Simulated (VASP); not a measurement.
# B4Ru (Im-3m) in VASP: further runs, part 2 of 2

VASP 6.6.1.

## Step 5: Relaxation of cell and atoms, PBE

This run uses another cell than the first one, of 8.43 Å³/atom.

INCAR reads:

```
ALGO = Normal ; EDIFF = 1E-7
EDIFFG = -0.04 ; ENCUT = 500
GGA = PE ; GGA_COMPAT = False
IBRION = 2 ; ISIF = 3
ISMEAR = 0 ; LASPH = True
LCHARG = False ; LREAL = False
LWAVE = False ; NELM = 120
NELMIN = 4 ; NSW = 90
PREC = Accurate ; SIGMA = 0.1
```

KPOINTS reads:

```
k-points
0
Gamma
  6 6 6
```

POSCAR reads:

```
B4Ru
1.0
   -2.1923529500      2.1923529500      2.1923529500
    2.1923529500     -2.1923529500      2.1923529500
    2.1923529500      2.1923529500     -2.1923529500
B Ru
4 1
Direct
    0.5000000000      0.5000000000      0.5000000000
    0.5000000000      0.0000000000      0.0000000000
    0.0000000000      0.0000000000      0.5000000000
    0.0000000000      0.5000000000      0.0000000000
    0.0000000000      0.0000000000      0.0000000000
```

Potentials or basis: VASP PAW PBE potentials, release 64 (B, Ru_pv).

Run with:

```console
cat potpaw_PBE.64/B/POTCAR potpaw_PBE.64/Ru_pv/POTCAR > POTCAR
mpirun -np 1 vasp_std > vasp.out
```

OUTCAR:

```text
EDIFF = 1E-7
   EDIFFG = -0.04
   ENCUT = 500
   GGA = PE
   IBRION = 2
   ISIF = 3
   ISMEAR = 0
   LASPH = True
   LREAL = False
   NELM = 120
   NELMIN = 4
   NSW = 90
   PREC = Accurate

 ion  position               nearest neighbor table
   1  0.500  0.500  0.500-   5 1.90   5 1.90
   2  0.500  0.000  0.000-   5 1.90   5 1.90
   3  0.000  0.000  0.500-   5 1.90   5 1.90
   4  0.000  0.500  0.000-   5 1.90   5 1.90
   5  0.000  0.000  0.000-   1 1.90   2 1.90   3 1.90   4 1.90   3 1.90   4 1.90   2 1.90   1 1.90

  LATTYP: Found a body centered cubic cell.
 ALAT       =     4.3847059000

  Lattice vectors:

 A1 = (  -2.1923529500,   2.1923529500,   2.1923529500)
 A2 = (   2.1923529500,  -2.1923529500,   2.1923529500)
 A3 = (   2.1923529500,   2.1923529500,  -2.1923529500)

Analysis of symmetry for initial positions (statically):
=====================================================================
 Subroutine PRICEL returns:
 Original cell was already a primitive cell.

 Routine SETGRP: Setting up the symmetry group for a
 body centered cubic supercell.

 Subroutine GETGRP returns: Found 48 space group operations
 (whereof 48 operations were pure point group operations)
[... 151 lines left out ...]

--------------------------------------- Ionic step        1  -------------------------------------------

 number of electron      25.9999996 magnetization

 Free energy of the ion-electron system (eV)
  ---------------------------------------------------
  ext. energy  EPLUGINS =         0.00000000
  ---------------------------------------------------
  free energy    TOTEN  =       -29.33242919 eV

  energy without entropy =      -29.32655356  energy(sigma->0) =      -29.32949138

------------------------ aborting loop because EDIFF is reached ----------------------------------------

  FORCE on cell =-STRESS in cart. coord.  units (eV):
  Direction    XX          YY          ZZ          XY          YZ          ZX
  --------------------------------------------------------------------------------------
  -------------------------------------------------------------------------------------
  Total       19.3850513     19.3850513     19.3850513      0.0000000     -0.0000000     -0.0000000
  in kB      736.8619426    736.8619426    736.8619426      0.0000000     -0.0000000     -0.0000000
  external PRESSURE =     736.8619426 kB  Pullay stress =       0.0000000 kB
[... 104 lines left out ...]
--------------------------------------- Ionic step        4  -------------------------------------------

 number of electron      26.0000006 magnetization

 Free energy of the ion-electron system (eV)
  ---------------------------------------------------
  ext. energy  EPLUGINS =         0.00000000
  ---------------------------------------------------
  free energy    TOTEN  =       -31.36072714 eV

  energy without entropy =      -31.35056878  energy(sigma->0) =      -31.35564796

 E-fermi :   6.9013     XC(G=0): -11.4251

 val. band max:        6.7770739671   @ k =   0.1667   0.1667   0.0000
 cond. band min:       6.9439756967   @ k =   0.3333   0.0000   0.0000
 fundamental gap:      0.1669017296
 Fermi energy:         6.9013405563

 k-point     1 :       0.0000    0.0000    0.0000
  band No.  band energies     occupation
      1     -37.4225      2.00000
      2     -37.4225      2.00000
      3     -37.4225      2.00000
      4      -5.6011      2.00000
      5      -0.1288      2.00000
      6      -0.1288      2.00000
[... 341 lines left out ...]
  FREE ENERGIE OF THE ION-ELECTRON SYSTEM (eV)
  ---------------------------------------------------
  free  energy   TOTEN  =       -31.3607271405 eV

  energy  without entropy=      -31.3505687806  energy(sigma->0) =      -31.35564796

 reached required accuracy - stopping structural energy minimisation
```

CONTCAR:

```text
B4Ru
   1.00000000000000
    -2.3643729771974975    2.3643729771974975    2.3643729771974975
     2.3643729771974975   -2.3643729771974975    2.3643729771974975
     2.3643729771974975    2.3643729771974975   -2.3643729771974975
  B               Ru
     4     1
Direct
     0.5000000000000000    0.5000000000000000    0.5000000000000000
     0.5000000000000000    0.0000000000000000    0.0000000000000000
     0.0000000000000000    0.0000000000000000    0.5000000000000000
     0.0000000000000000    0.5000000000000000    0.0000000000000000
     0.0000000000000000    0.0000000000000000    0.0000000000000000

  0.00000000E+00  0.00000000E+00  0.00000000E+00
  0.00000000E+00  0.00000000E+00  0.00000000E+00
  0.00000000E+00  0.00000000E+00  0.00000000E+00
  0.00000000E+00  0.00000000E+00  0.00000000E+00
  0.00000000E+00  0.00000000E+00  0.00000000E+00
```

It took 1.8 min on 1 thread of Intel Xeon (Emerald Rapids), shared host; peak memory 0.16 GiB.

What came out:

```yaml
Free_energy: -31.3607 eV
Relaxed_volume: 10.57 Å³/atom
Relaxed_cell: a = 4.095 Å, b = 4.095 Å, c = 4.095 Å, α = 109.47°, β = 109.47°, γ = 109.47°
Space_group_after_relaxing_to_0.1_Å: Im-3m (No. 229)
Energy_gained_by_relaxing: 405.7 meV/atom
Ionic_steps: 4
Pressure_after_relaxing: -0.6 GPa
Band_gap_on_the_k_mesh: zero (bands 13 and 14 overlap by 2.95 eV)
```

Step by step:
```
step  energy change (eV)  largest force (eV/Å)  pressure (GPa)  volume (Å³)
   1              0.0000                0.0000           73.69        42.15
   2              0.3976                0.0000          -33.89        70.50
   3             -2.0230                0.0000           -2.62        53.39
   4             -2.0283                0.0000           -0.59        52.87
```

Final structure:
```xyz
5
Lattice="-2.3644 2.3644 2.3644 2.3644 -2.3644 2.3644 2.3644 2.3644 -2.3644" Properties=species:S:1:pos:R:3 pbc="T T T"
B     1.1822    1.1822    1.1822
B    -1.1822    1.1822    1.1822
B     1.1822    1.1822   -1.1822
B     1.1822   -1.1822    1.1822
Ru    0.0000    0.0000    0.0000
```

Caveat: the volume moved by over 15 % at a fixed basis, so the end points are rough.

## Step 6: The runs side by side

| task | spin | cell | gap on the mesh (eV) | pressure (GPa) |
| --- | --- | --- | --- | --- |
| single point | off | a = 4.092 Å, angles 109.5°, 5 atoms | none | 0.0 |
| single point | off | a = 3.797 Å, angles 109.5°, 5 atoms | none | 73.7 |
| single point | collinear, ferromagnetic start | a = 4.092 Å, angles 109.5°, 5 atoms | none | 0.0 |
| relaxation of cell and atoms | off | relaxed from a = 3.797 Å, angles 109.5°, 5 atoms | none | -0.6 |

Alike in all rows: level PBE; potentials or basis VASP PAW PBE potentials, release 64 (B, Ru_pv); k mesh 6 × 6 × 6; cutoff (eV) 500; smearing gaussian 0.1 eV.

Caveats: the cell stands under pressure (at least some runs); the volume moved by over 15 % at a fixed basis, so the end points are rough (at least some runs).

Absolute energies hang on the potentials; compare differences alone.

The gap in the log of VASP goes by the Fermi energy; the results here count the filled bands.